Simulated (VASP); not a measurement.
# NbNiS4 (P-3m1) in VASP: a series of runs, part 2 of 2

VASP 6.6.1. Earlier steps stand in the parts before.

## Step 3: Single point, PBE

This run uses another cell than the first one, of 20.74 Å³/atom, 0.943 times its volume.

The input, INCAR:

```
SYSTEM = NbNiS4
PREC = Accurate ; ENCUT = 520
EDIFF = 1E-6 ; ISMEAR = 0
SIGMA = 0.1 ; LREAL = .False.
LASPH = .True. ; NELM = 100
ALGO = Normal ; ISIF = 2
LWAVE = .False. ; LCHARG = .True.
GGA = PE ; LELF = .True.
LVHAR = .True. ; NBANDS = 32
```

The input, KPOINTS:

```
Automatic mesh
0
Gamma
  12 12 4
  0 0 0
```

The input, POSCAR:

```
NbNiS4
1.0
    3.3662736594      0.0000000000      0.0000000000
   -1.6831368297      2.9152785052      0.0000000000
    0.0000000000      0.0000000000     12.6822450175
Nb Ni S
1 1 4
Direct
    0.0000000000      0.0000000000      0.5000000000
    0.0000000000      0.0000000000      0.0000000000
    0.6666666667      0.3333333333      0.9084223735
    0.6666666667      0.3333333333      0.3781386201
    0.3333333333      0.6666666667      0.6218613799
    0.3333333333      0.6666666667      0.0915776265
```

Potentials or basis: VASP PAW PBE potentials, release 64 (Nb_sv, Ni, S).

Run with:

```console
cat potpaw_PBE.64/Nb_sv/POTCAR potpaw_PBE.64/Ni/POTCAR potpaw_PBE.64/S/POTCAR > POTCAR
mpirun -np 1 vasp_std > vasp.out
```

Run time: 5.8 min. Hardware: 1 thread of Intel Xeon Platinum 8488C (Sapphire Rapids), shared host; peak memory 0.42 GiB.

It converged, with:

```
Free energy   : -35.9378 eV
Pressure      : -0.2 GPa
Largest force : 0.033 eV/Å
```

Forces in eV/Å, atoms in the order of the input:
```
Nb   0.000  0.000  0.000
Ni   0.000  0.000  0.000
S    0.000  0.000  0.020
S    0.000  0.000  0.033
S    0.000  0.000 -0.033
S    0.000  0.000 -0.020
```

Levels at points of the mesh, in eV from the Fermi level:
| k point | band 20 | band 21 | band 22 | band 23 | band 24 | band 25 | band 26 | band 27 | band 28 | band 29 |
| --- | --- | --- | --- | --- | --- | --- | --- | --- | --- | --- |
| (0.00, 0.00, 0.00) | -0.51 | -0.51 | -0.48 | -0.48 | -0.03 | -0.03 | 0.39 | 1.34 | 1.34 | 3.69 |
| (0.50, 0.00, 0.00) | -2.53 | -2.26 | -2.07 | -1.62 | -1.03 | 0.81 | 1.19 | 1.91 | 2.58 | 4.07 |
| (0.00, 0.00, 0.50) | -0.50 | -0.50 | -0.50 | -0.50 | -0.03 | -0.03 | 0.49 | 1.34 | 1.34 | 3.69 |
| (0.50, 0.00, 0.50) | -2.47 | -2.24 | -2.22 | -1.62 | -1.01 | 0.82 | 1.20 | 1.91 | 2.57 | 4.07 |

Caveat: this functional lacks dispersion, which binds the layers, so the pressure and a relaxed spacing across them are unreliable; the run has no spin polarisation. With open d or f shells a metallic result of PBE can be an artefact of self-interaction; +U or a hybrid may open a gap.

## Step 4: Single point, PBE

This run uses another cell than the first one, of 20.77 Å³/atom, 0.945 times its volume.

The input, INCAR:

```
SYSTEM = NbNiS4
  PREC = Accurate
  ENCUT = 520
  EDIFF = 1E-6
  ISMEAR = 0
  SIGMA = 0.1
  LREAL = .False.
  LASPH = .True.
  NELM = 100
  ALGO = Normal
  ISIF = 2
  LWAVE = .False.
  LCHARG = .False.
  GGA = PE
  NBANDS = 32
```

KPOINTS is that of step 3.

The input, POSCAR:

```
NbNiS4
1.0
    3.3657712579      0.0000000000      0.0000000000
   -1.6828856289      2.9148434127      0.0000000000
    0.0000000000      0.0000000000     12.7036691372
Nb Ni S
1 1 4
Direct
    0.0000000000      0.0000000000      0.5000000000
    0.0000000000      0.0000000000      0.0000000000
    0.6666666667      0.3333333333      0.9085616913
    0.6666666667      0.3333333333      0.3783401374
    0.3333333333      0.6666666667      0.6216598626
    0.3333333333      0.6666666667      0.0914383087
```

Run with:

```console
cat potpaw_PBE.64/Nb_sv/POTCAR potpaw_PBE.64/Ni/POTCAR potpaw_PBE.64/S/POTCAR > POTCAR
mpirun -np 1 vasp_std > vasp.out
```

Run time: 5.1 min. Hardware: 1 thread of Intel Xeon Platinum 8488C (Sapphire Rapids), shared host; peak memory 0.42 GiB.

It converged, with:

| Quantity | Value |
| --- | --- |
| Free energy | -35.9378 eV |
| Pressure | -0.2 GPa |
| Largest force | 0.030 eV/Å |

Forces in eV/Å, atoms in the order of the input:
```
Nb   0.000  0.000  0.000
Ni   0.000  0.000  0.000
S    0.000  0.000  0.019
S    0.000  0.000  0.030
S    0.000  0.000 -0.030
S    0.000  0.000 -0.019
```

Levels at points of the mesh, in eV from the Fermi level:
| k point | band 20 | band 21 | band 22 | band 23 | band 24 | band 25 | band 26 | band 27 | band 28 | band 29 |
| --- | --- | --- | --- | --- | --- | --- | --- | --- | --- | --- |
| (0.00, 0.00, 0.00) | -0.51 | -0.51 | -0.48 | -0.48 | -0.03 | -0.03 | 0.38 | 1.34 | 1.34 | 3.70 |
| (0.50, 0.00, 0.00) | -2.53 | -2.26 | -2.08 | -1.62 | -1.03 | 0.81 | 1.20 | 1.91 | 2.58 | 4.08 |
| (0.00, 0.00, 0.50) | -0.50 | -0.50 | -0.49 | -0.49 | -0.03 | -0.03 | 0.49 | 1.34 | 1.34 | 3.70 |
| (0.50, 0.00, 0.50) | -2.47 | -2.24 | -2.23 | -1.62 | -1.01 | 0.82 | 1.20 | 1.91 | 2.57 | 4.07 |

Caveat: this functional lacks dispersion, which binds the layers, so the pressure and a relaxed spacing across them are unreliable; the run has no spin polarisation. With open d or f shells a metallic result of PBE can be an artefact of self-interaction; +U or a hybrid may open a gap.

## Step 5: Relaxation of cell and atoms, PBE

This run uses another cell than the first one, of 20.74 Å³/atom, 0.943 times its volume.

The input, INCAR:

```
ALGO = Normal
EDIFF = 1E-6
EDIFFG = -0.001
ENCUT = 600
GGA = PE
IBRION = 2
ISIF = 3
ISMEAR = 0
LASPH = True
LCHARG = False
LREAL = False
LWAVE = False
NELM = 100
NSW = 80
PREC = Accurate
SIGMA = 0.1
```

The input, KPOINTS:

```
k-points
0
Gamma
  12 12 4
```

The input, POSCAR:

```
NbNiS4
1.0
    3.3662736594      0.0000000000      0.0000000000
   -1.6831368297      2.9152785052      0.0000000000
    0.0000000000      0.0000000000     12.6822450175
Nb Ni S
1 1 4
Direct
    0.0000000000      0.0000000000      0.5000000000
    0.0000000000      0.0000000000      0.0000000000
    0.6666666667      0.3333333333      0.9084223735
    0.6666666667      0.3333333333      0.3781386201
    0.3333333333      0.6666666667      0.6218613799
    0.3333333333      0.6666666667      0.0915776265
```

Run with:

```console
cat potpaw_PBE.64/Nb_sv/POTCAR potpaw_PBE.64/Ni/POTCAR potpaw_PBE.64/S/POTCAR > POTCAR
mpirun -np 1 vasp_std > vasp.out
```

Wall time 62 min (1 thread of Intel Xeon Platinum 8488C (Sapphire Rapids), shared host); peak memory 0.49 GiB.

It converged, with:

```
Free energy                            : -35.9381 eV
Relaxed volume                         : 20.70 Å³/atom
Relaxed cell                           : a = 3.364 Å, b = 3.364 Å, c = 12.677 Å, α = 90.00°, β = 90.00°, γ = 120.00°
Space group after relaxing (to 0.05 Å) : P-3m1 (No. 164)
Energy gained by relaxing              : 0.0 meV/atom
Ionic steps                            : 64
Pressure after relaxing                : 0.0 GPa
```

Step by step:
| step | energy change (eV) | largest force (eV/Å) | pressure (GPa) | volume (Å³) |
| --- | --- | --- | --- | --- |
| 1 | 0.0000 | 0.0327 | -0.25 | 124.46 |
| 3 | -0.0002 | 0.0048 | 0.01 | 124.21 |
| 5 | -0.0002 | 0.0027 | 0.00 | 124.23 |
| 7 | -0.0001 | 0.0251 | -0.18 | 124.44 |
| 9 | -0.0002 | 0.0026 | -0.07 | 124.27 |
| 11 | -0.0002 | 0.0023 | -0.05 | 124.24 |
| 13 | -0.0002 | 0.0031 | 0.08 | 124.23 |
| 15 | -0.0002 | 0.0029 | -0.01 | 124.23 |
| 17 | -0.0002 | 0.0012 | 0.03 | 124.23 |
| 19 | -0.0002 | 0.0051 | -0.08 | 124.22 |
| 21 | -0.0002 | 0.0047 | -0.05 | 124.22 |
| 23 | -0.0002 | 0.0048 | -0.04 | 124.22 |
| 25 | -0.0002 | 0.0048 | -0.03 | 124.22 |
| 27 | -0.0002 | 0.0048 | -0.03 | 124.22 |
| 29 | -0.0002 | 0.0048 | -0.03 | 124.22 |
| 31 | -0.0002 | 0.0048 | -0.03 | 124.22 |
| 33 | -0.0002 | 0.0048 | -0.03 | 124.22 |
| 35 | -0.0002 | 0.0048 | -0.03 | 124.22 |
| 37 | -0.0002 | 0.0048 | -0.03 | 124.22 |
| 39 | -0.0002 | 0.0047 | -0.03 | 124.22 |
| 41 | -0.0002 | 0.0043 | -0.02 | 124.22 |
| 43 | -0.0002 | 0.0032 | 0.00 | 124.22 |
| 45 | -0.0002 | 0.0023 | 0.07 | 124.22 |
| 47 | -0.0002 | 0.0017 | -0.06 | 124.23 |
| 49 | -0.0002 | 0.0027 | -0.10 | 124.22 |
| 51 | -0.0002 | 0.0008 | -0.01 | 124.22 |
| 53 | -0.0002 | 0.0019 | 0.00 | 124.22 |
| 55 | -0.0002 | 0.0014 | -0.01 | 124.22 |
| 57 | -0.0002 | 0.0011 | -0.02 | 124.22 |
| 59 | -0.0002 | 0.0011 | -0.02 | 124.22 |
| 61 | -0.0002 | 0.0012 | -0.02 | 124.22 |
| 63 | -0.0002 | 0.0009 | -0.01 | 124.22 |
| 64 | -0.0002 | 0.0007 | 0.00 | 124.22 |

Final structure:
```
CELL_PARAMETERS angstrom
3.36377 0.00000 0.00000
-1.68189 2.91311 0.00000
0.00000 0.00000 12.67701
ATOMIC_POSITIONS crystal
Nb 0.00000 0.00000 0.50000
Ni 0.00000 0.00000 0.00000
S 0.66667 0.33333 0.90844
S 0.66667 0.33333 0.37818
S 0.33333 0.66667 0.62182
S 0.33333 0.66667 0.09156
```

Levels at points of the mesh, in eV from the Fermi level:
```
           k point  band 20  band 21  band 22  band 23  band 24  band 25  band 26  band 27  band 28
(0.00, 0.00, 0.00)    -0.51    -0.51    -0.48    -0.48    -0.03    -0.03     0.39     1.34     1.34
(0.50, 0.00, 0.00)    -2.54    -2.26    -2.08    -1.62    -1.04     0.81     1.20     1.92     2.58
(0.00, 0.00, 0.50)    -0.50    -0.50    -0.49    -0.49    -0.03    -0.03     0.49     1.34     1.34
(0.50, 0.00, 0.50)    -2.47    -2.25    -2.23    -1.62    -1.01     0.82     1.20     1.92     2.58
```

Caveat: this functional lacks dispersion, which binds the layers, so the pressure and a relaxed spacing across them are unreliable; the run has no spin polarisation. Spin polarisation is off, so any magnetic state and its effect on volume and gap are missing.

## Step 6: Overview

```csv
task,cell,cutoff (eV),gap on the mesh (eV),pressure (GPa),largest force (eV/Å)
single point,"a = 3.367, b = 3.367, c = 13.438 Å, angles 90.0, 90.0, 120.0°, 6 atoms",520,none,-0.3,0.03
single point,"a = 3.366, b = 3.366, c = 12.682 Å, angles 90.0, 90.0, 120.0°, 6 atoms",520,none,-0.2,0.03
single point,"a = 3.366, b = 3.366, c = 12.704 Å, angles 90.0, 90.0, 120.0°, 6 atoms",520,none,-0.2,0.03
relaxation of cell and atoms,"relaxed from a = 3.366, b = 3.366, c = 12.682 Å, angles 90.0, 90.0, 120.0°, 6 atoms",600,none,0.0,-
```

Alike in all rows: level PBE; potentials or basis VASP PAW PBE potentials, release 64 (Nb_sv, Ni, S); no spin polarisation; k mesh 12 × 12 × 4; smearing gaussian 0.1 eV.

Caveats: this functional lacks dispersion, which binds the layers, so the pressure and a relaxed spacing across them are unreliable; the run has no spin polarisation.

Total energies depend on the potentials used, so only differences within one code and one set of settings carry meaning.
